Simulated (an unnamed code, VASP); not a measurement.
# WC in VASP and in the unnamed code

```
CELL_PARAMETERS angstrom
2.89841 0.00000 0.00000
-1.44921 2.51010 0.00000
0.00000 0.00000 2.94072
ATOMIC_POSITIONS crystal
W 0.00000 0.00000 0.00000
C 0.66667 0.33333 0.50000
```

Change from the starting cell: strain +0.000 along x and y, +0.040 along z, atoms carried along.

Alike in both runs: task single point; functional PBEsol; k mesh 24 × 24 × 22; occupations gaussian, width 0.15 eV; no spin polarisation.

|  | VASP | unnamed code |
| --- | --- | --- |
| version | VASP 6.6.1 | unnamed code |
| potentials or method | VASP PAW PBE potentials, release 64 (W_sv, C_h) | scalar-relativistic, plane waves, PAW |
| plane-wave cutoff (eV) | 1300 | 420 |
| valence electrons in the cell | 18 | 18 |

The unnamed code gave:

- gap on the k mesh at the Fermi level (eV): none
- pressure (GPa): -15.8
- traceless stress, the component that is largest in VASP (GPa): -19.12

Q: Which values does VASP return?

A: gap on the k mesh at the Fermi level (eV): none; pressure (GPa): -14.9; traceless stress, the component that is largest in VASP (GPa): -18.99.

VASP's potentials were made for PBE, not for PBEsol. A gap of «none» marks a metal or a gap that the smearing closes.

Spin-orbit coupling is off throughout.

Time and hardware:

- unnamed code: 8.8 s of wall time on 2 threads of an Intel Xeon Platinum 8259CL (Skylake/Cascade Lake), started by `dft run input.yaml --threads 2 --pin off --max-ram 5120MiB --backend cpu --events-out ev --progress --plain --runs-dir out`.

Each time is that of a single run on a host shared with other jobs, which can slow it. A time includes anything else that the run computed. The unnamed code was a development build.
